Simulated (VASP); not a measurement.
## Ni: single point with revPBE

The system is Ni.

```xyz
2
Lattice="2.5961 0.0000 0.0000 -1.2980 2.2482 0.0000 0.0000 0.0000 4.2678" Properties=species:S:1:pos:R:3 pbc="T T T"
Ni    0.0000    1.4988    1.0669
Ni    1.2980    0.7494    3.2008
```

This cell differs from its parent crystal: volume scaled by 1.12.

```json
{
 "Program": "VASP 6.6.1",
 "Task": "single point",
 "Functional": "revPBE",
 "Potentials or basis": "VASP PAW PBE potentials, release 64 (Ni)",
 "Cutoff": "520 eV",
 "k mesh": "16 × 16 × 9",
 "Occupations": "fermi-dirac, width 0.1 eV",
 "Spin": "no spin polarisation"
}
```

* Pressure: -15.3 GPa
* Band gap on the k mesh: zero (band 10 reaches 7.60 eV, above the bottom of band 11 at 7.21 eV)

Stress tensor (GPa, compression positive):
```
-15.30   0.00   0.00
  0.00 -15.30   0.00
  0.00   0.00 -15.46
```

Levels at points of the mesh, in eV from the Fermi level:
```csv
k point,band 6,band 7,band 8,band 9,band 10,band 11,band 12,band 13,band 14,band 15
"(0.00, 0.00, 0.00)",-1.27,-1.27,-0.93,-0.93,-0.15,-0.15,0.01,5.08,21.52,22.50
"(0.50, 0.00, 0.00)",-1.49,-1.25,-0.05,-0.01,0.05,1.40,2.96,8.72,9.07,11.57
```

Run time: 36 s on 1 thread of AMD EPYC 9R45 (Zen 5), on a shared host, peak memory 0.13 GiB.

Caveat: the PAW data sets were made with another functional, which shifts forces and pressure a little; the run has no spin polarisation. Spin polarisation is off, so any magnetic state and its effect on volume and gap are missing.
